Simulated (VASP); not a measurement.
# RaS (Pm-3m) in VASP: elastic constants with PBE

Aim: the elastic constants of RaS with PBE.

All numbers are computed with VASP 6.6.1; they aren't measurements. Logs are shortened: lines on timing, memory, paths and dates and some standing lists are left out, and cuts for length are marked.

## Step 1: The cell of the first run

It takes space group Pm-3m (No. 221, cubic). The conventional cell has a = 3.946 Å, b = 3.946 Å, c = 3.946 Å, α = 90.00°, β = 90.00°, γ = 90.00°. Within 4.5 Å of Ra (site symmetry m-3m) lie 8 S at 3.42 Å and 6 Ra at 3.95 Å. Within 4.5 Å of S (site symmetry m-3m) lie 8 Ra at 3.42 Å and 6 S at 3.95 Å.

## Step 2: Elastic constants, PBE

INCAR

```
  PREC = Accurate
  ENCUT = 500
  EDIFF = 1E-8
  ISMEAR = 0
  SIGMA = 0.05
  LREAL = F
  LASPH = T
  NELM = 120
  ALGO = Normal
  ISIF = 3
  LWAVE = F
  LCHARG = F
  GGA = PE
  NBANDS = 15
  IBRION = 6
  NFREE = 2
  POTIM = 0.015
  NSW = 1
  GGA_COMPAT = F
```

KPOINTS

```
Automatic mesh
0
Gamma
  10 10 10
```

POSCAR

```
RaS
1.0
    3.9457679868      0.0000000000      0.0000000000
    0.0000000000      3.9457679868      0.0000000000
    0.0000000000      0.0000000000      3.9457679868
Ra S
1 1
Direct
    0.0000000000      0.0000000000      0.0000000000
    0.5000000000      0.5000000000      0.5000000000
```

Potentials or basis: VASP PAW PBE potentials, release 64 (Ra_sv, S).

Launch:

```sh
$ cat potpaw_PBE.64/Ra_sv/POTCAR potpaw_PBE.64/S/POTCAR > POTCAR
$ mpirun -np 1 vasp_std > vasp.out
```

OUTCAR:

```text
PREC = Accurate
   ENCUT = 500
   EDIFF = 1E-8
   ISMEAR = 0
   LREAL = F
   LASPH = T
   NELM = 120
   ISIF = 3
   GGA = PE
   IBRION = 6
   NFREE = 2
   POTIM = 0.015
   NSW = 1

 ion  position               nearest neighbor table
   1  0.000  0.000  0.000-
   2  0.500  0.500  0.500-

  LATTYP: Found a simple cubic cell.
 ALAT       =     3.9457679868

  Lattice vectors:

 A1 = (   3.9457679868,   0.0000000000,   0.0000000000)
 A2 = (   0.0000000000,   3.9457679868,   0.0000000000)
 A3 = (   0.0000000000,   0.0000000000,   3.9457679868)

Analysis of symmetry for initial positions (statically):
=====================================================================
 Subroutine PRICEL returns:
 Original cell was already a primitive cell.

 Routine SETGRP: Setting up the symmetry group for a
 simple cubic supercell.

 Subroutine GETGRP returns: Found 48 space group operations
 (whereof 48 operations were pure point group operations)
 out of a pool of 48 trial point group operations.

The static configuration has the point symmetry O_h .

Analysis of symmetry for dynamics (positions and initial velocities):
=====================================================================
 Subroutine PRICEL returns:
 Original cell was already a primitive cell.

 Routine SETGRP: Setting up the symmetry group for a
 simple cubic supercell.

 Subroutine GETGRP returns: Found 48 space group operations
 (whereof 48 operations were pure point group operations)
 out of a pool of 48 trial point group operations.

The dynamic configuration has the point symmetry O_h .

 Subroutine INISYM returns: Found 48 space group operations
 (whereof 48 operations are pure point group operations),
 and found     1 'primitive' translations

----------------------------------------------------------------------------------------

                                     Primitive cell

  volume of cell :      61.4320

  direct lattice vectors                    reciprocal lattice vectors
     3.945767987  0.000000000  0.000000000     0.253436087  0.000000000  0.000000000
     0.000000000  3.945767987  0.000000000     0.000000000  0.253436087  0.000000000
     0.000000000  0.000000000  3.945767987     0.000000000  0.000000000  0.253436087

  length of vectors
     3.945767987  3.945767987  3.945767987     0.253436087  0.253436087  0.253436087

  position of ions in fractional coordinates (direct lattice)
     0.000000000  0.000000000  0.000000000
     0.500000000  0.500000000  0.500000000

  ion indices of the primitive-cell ions
   primitive index   ion index
                 1           1
                 2           2

----------------------------------------------------------------------------------------

 KPOINTS: Automatic mesh

Automatic generation of k-mesh.
 Grid dimensions read from file:
 generate k-points for:   10   10   10

 Generating k-lattice:

  Cartesian coordinates                     Fractional coordinates (reciprocal lattice)
     0.025343609  0.000000000  0.000000000     0.100000000  0.000000000  0.000000000
     0.000000000  0.025343609  0.000000000     0.000000000  0.100000000  0.000000000
     0.000000000  0.000000000  0.025343609     0.000000000  0.000000000  0.100000000

  Length of vectors
     0.025343609  0.025343609  0.025343609

[... 104 lines left out ...]

------------------------ aborting loop because EDIFF is reached ----------------------------------------

  FORCE on cell =-STRESS in cart. coord.  units (eV):
  Direction    XX          YY          ZZ          XY          YZ          ZX
  --------------------------------------------------------------------------------------
  -------------------------------------------------------------------------------------
  Total       -0.0023221     -0.0023221     -0.0023221      0.0000000     -0.0000000     -0.0000000
  in kB       -0.0605619     -0.0605619     -0.0605619      0.0000000     -0.0000000     -0.0000000
  external PRESSURE =      -0.0605619 kB  Pullay stress =       0.0000000 kB
[... 89 lines left out ...]
  FREE ENERGIE OF THE ION-ELECTRON SYSTEM (eV)
  ---------------------------------------------------
  free  energy   TOTEN  =        -8.9916727824 eV

  energy  without entropy=       -8.9916727824  energy(sigma->0) =       -8.99167278

[... ionic steps 4 to 14 ...]

--------------------------------------- Ionic step       15  -------------------------------------------

 number of electron      16.0000003 magnetization

------------------------ aborting loop because EDIFF is reached ----------------------------------------
[... 67 lines left out ...]
--------------------------------------- Ionic step       17  -------------------------------------------

 number of electron      16.0000001 magnetization

 Free energy of the ion-electron system (eV)
  ---------------------------------------------------
  ext. energy  EPLUGINS =         0.00000000
  ---------------------------------------------------
  free energy    TOTEN  =        -8.99633408 eV

  energy without entropy =       -8.99633408  energy(sigma->0) =       -8.99633408

 E-fermi :   4.0929     XC(G=0):  -9.4661

 val. band max:        3.8209891663   @ k =   0.0000   0.0000   0.0000
 cond. band min:       5.7509909697   @ k =   0.0000   0.0000   0.0000
 fundamental gap:      1.9300018034
 Fermi energy:         4.0929294495

 k-point     1 :       0.0000    0.0000    0.0000
  band No.  band energies     occupation
      1     -25.0300      2.00000
      2      -7.0003      2.00000
      3      -6.3723      2.00000
      4      -6.3723      2.00000
      5      -6.3718      2.00000
      6       3.8201      2.00000
      7       3.8210      2.00000
      8       3.8210      2.00000
      9       5.7510      0.00000
     10       5.7525      0.00000
     11       6.8138      0.00000
     12      11.4286      0.00000
     13      11.4290      0.00000
     14      11.4290      0.00000
[... 401 lines left out ...]
      2      -7.9544      2.00000
      3      -6.4885      2.00000
      4      -6.3720      2.00000
      5      -5.5622      2.00000
      6       1.9418      2.00000
      7       3.2248      2.00000
      8       3.4750      2.00000
      9       6.7995      0.00000
     10       8.4303      0.00000
     11       8.9396      0.00000
     12      10.1224      0.00000
     13      10.7315      0.00000
     14      11.3708      0.00000
     15      11.6547      0.00000

 [... further k-points ...]
[... 5 lines left out ...]
  --------------------------------------------------------------------------------------
  -------------------------------------------------------------------------------------
  Total       -0.0014926     -0.0015549     -0.0015549     -0.0000000     -0.0000000      0.0000000
  in kB       -0.0389273     -0.0405516     -0.0405516     -0.0000000     -0.0000000      0.0000000
  external PRESSURE =      -0.0400102 kB  Pullay stress =       0.0000000 kB
[... 17 lines left out ...]
  FREE ENERGIE OF THE ION-ELECTRON SYSTEM (eV)
  ---------------------------------------------------
  free  energy   TOTEN  =        -8.9963340830 eV

  energy  without entropy=       -8.9963340830  energy(sigma->0) =       -8.99633408

 INTERNAL STRAIN TENSORS FROM STRAINED CELLS
 ============================================

 INTERNAL STRAIN TENSOR FOR ION    1 for displacements in x,y,z  (eV/Angst):
          X           Y           Z          XY          YZ          ZX
  --------------------------------------------------------------------------------
  x     0.00000     0.00000     0.00000     0.00000     0.00000     0.00000
  y     0.00000     0.00000     0.00000    -0.00000     0.00000     0.00000
  z     0.00000     0.00000     0.00000     0.00000     0.00000     0.00000

 INTERNAL STRAIN TENSORS FROM DISPLACED ATOMS
 ============================================

 INTERNAL STRAIN TENSOR FOR ION    1 for displacements in x,y,z  (eV/Angst):
          X           Y           Z          XY          YZ          ZX
  --------------------------------------------------------------------------------
  x     0.00000     0.00000     0.00000     0.00000     0.00000     0.00000
  y     0.00000     0.00000     0.00000     0.00000     0.00000     0.00000
  z     0.00000     0.00000     0.00000     0.00000     0.00000     0.00000

 INTERNAL STRAIN TENSOR FOR ION    2 for displacements in x,y,z  (eV/Angst):
          X           Y           Z          XY          YZ          ZX
  --------------------------------------------------------------------------------
  x     0.00000     0.00000     0.00000     0.00000     0.00000     0.00000
  y     0.00000     0.00000     0.00000     0.00000     0.00000     0.00000
  z     0.00000     0.00000     0.00000     0.00000     0.00000     0.00000

 Eigenvectors and eigenvalues of the dynamical matrix
 ----------------------------------------------------

   1 f  =    2.880591 THz    18.099285 2PiTHz   96.086164 cm-1    11.913161 meV
             X         Y         Z           dx          dy          dz
      0.000000  0.000000  0.000000     0.351028   -0.000000    0.000000
      1.972884  1.972884  1.972884    -0.936365   -0.000000    0.000000
[... 21 lines left out ...]
   6 f/i=    0.004471 THz     0.028093 2PiTHz    0.149143 cm-1     0.018491 meV
             X         Y         Z           dx          dy          dz
      0.000000  0.000000  0.000000    -0.023359    0.125940    0.927563
      1.972884  1.972884  1.972884    -0.008757    0.047213    0.347728

--------------------------------------------------------------------------------------------------------

 ELASTIC MODULI CONTR FROM IONIC RELAXATION (kBar)
 Direction    XX          YY          ZZ          XY          YZ          ZX
 --------------------------------------------------------------------------------
 XX           0.0000      0.0000      0.0000      0.0000      0.0000      0.0000
 YY           0.0000      0.0000      0.0000      0.0000      0.0000      0.0000
 ZZ           0.0000      0.0000      0.0000      0.0000      0.0000      0.0000
 XY           0.0000      0.0000      0.0000      0.0000      0.0000      0.0000
 YZ           0.0000      0.0000      0.0000      0.0000      0.0000      0.0000
 ZX           0.0000      0.0000      0.0000      0.0000      0.0000      0.0000
 --------------------------------------------------------------------------------

 TOTAL ELASTIC MODULI (kBar)
 Direction    XX          YY          ZZ          XY          YZ          ZX
 --------------------------------------------------------------------------------
 XX        1094.9610     84.3107     84.3107      0.0000      0.0000      0.0000
 YY          84.3107   1094.9610     84.3107      0.0000     -0.0000     -0.0000
 ZZ          84.3107     84.3107   1094.9610      0.0000      0.0000     -0.0000
 XY           0.0000      0.0000      0.0000    105.7534      0.0000      0.0000
 YZ           0.0000     -0.0000      0.0000      0.0000    105.7534      0.0000
 ZX           0.0000     -0.0000     -0.0000      0.0000      0.0000    105.7534
 --------------------------------------------------------------------------------
```

Run time: 34 min. Hardware: 1 thread of Intel Xeon 8259CL, shared host; peak memory 0.59 GiB.

What came out:

```
Elastic constants C11, C12, C44                         : 109, 8, 11 GPa
Voigt bulk modulus                                      : 42 GPa
Highest phonon frequency at Γ, LO-TO splitting left out : 96 cm⁻¹
```

Phonon frequencies in cm⁻¹ (negative: imaginary):
| q point | frequencies |
| --- | --- |
| (0.000, 0.000, 0.000) | 0 0 0 96 96 96 |

Elastic tensor in Voigt notation (GPa, in the Cartesian axes of the cell as first typed):
```
109   8   8   0   0   0
  8 109   8   0   0   0
  8   8 109   0   0   0
  0   0   0  11   0   0
  0   0   0   0  11   0
  0   0   0   0   0  11
```

Clamped-ion elastic tensor (GPa):
```
109   8   8   0   0   0
  8 109   8   0   0   0
  8   8 109   0   0   0
  0   0   0  11   0   0
  0   0   0   0  11   0
  0   0   0   0   0  11
```

Caveat: spin-orbit coupling is left out, which moves the levels of the heavy elements.
